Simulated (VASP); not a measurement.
**WC: single point with RPBE**

The system is WC.

```xyz
2
Lattice="0.0000 2.2119 2.2119 2.1927 0.0192 2.1927 2.1927 2.1927 0.0192" Properties=species:S:1:pos:R:3 pbc="T T T"
W     0.0000    0.0000    0.0000
C     2.1927    2.2119    2.2119
```

```json
{
 "Program": "VASP 6.6.1",
 "Task": "single point",
 "Functional": "RPBE",
 "Potentials or basis": "VASP PAW PBE potentials, release 64 (W_sv, C)",
 "Cutoff": "600 eV",
 "k mesh": "18 × 18 × 18",
 "Occupations": "gaussian, width 0.15 eV",
 "Spin": "no spin polarisation"
}
```

```yaml
Pressure: 3.7 GPa
Band_gap_on_the_k_mesh: zero (bands 9 and 10 overlap by 3.12 eV)
```

Stress tensor (GPa, compression positive):
```
 3.59  0.00  0.00
 0.00  3.71 -2.46
 0.00 -2.46  3.71
```

Levels at points of the mesh, in eV from the Fermi level:
```
           k point  band 7  band 8  band 9  band 10  band 11  band 12
(0.00, 0.00, 0.00)   -2.74   -2.60   -1.13    -1.06    -0.98    -0.94
(0.50, 0.00, 0.00)   -6.59   -6.43    0.92     1.11     2.32     4.97
(0.00, 0.50, 0.00)   -6.70   -6.55    1.02     1.18     2.43     4.85
(0.50, 0.50, 0.00)   -5.60   -2.50   -2.50     0.86     2.28     2.29
(0.00, 0.50, 0.50)   -5.60   -2.61   -2.39     0.87     2.29     2.29
```

Wall time 9.7 min on 1 thread of Intel Xeon 8259CL, with other jobs on the host, peak memory 0.46 GiB.

Caveat: the cell stands under pressure; the PAW data sets were made with another functional, which shifts forces and pressure a little; spin-orbit coupling is left out, which moves the levels of the heavy elements.
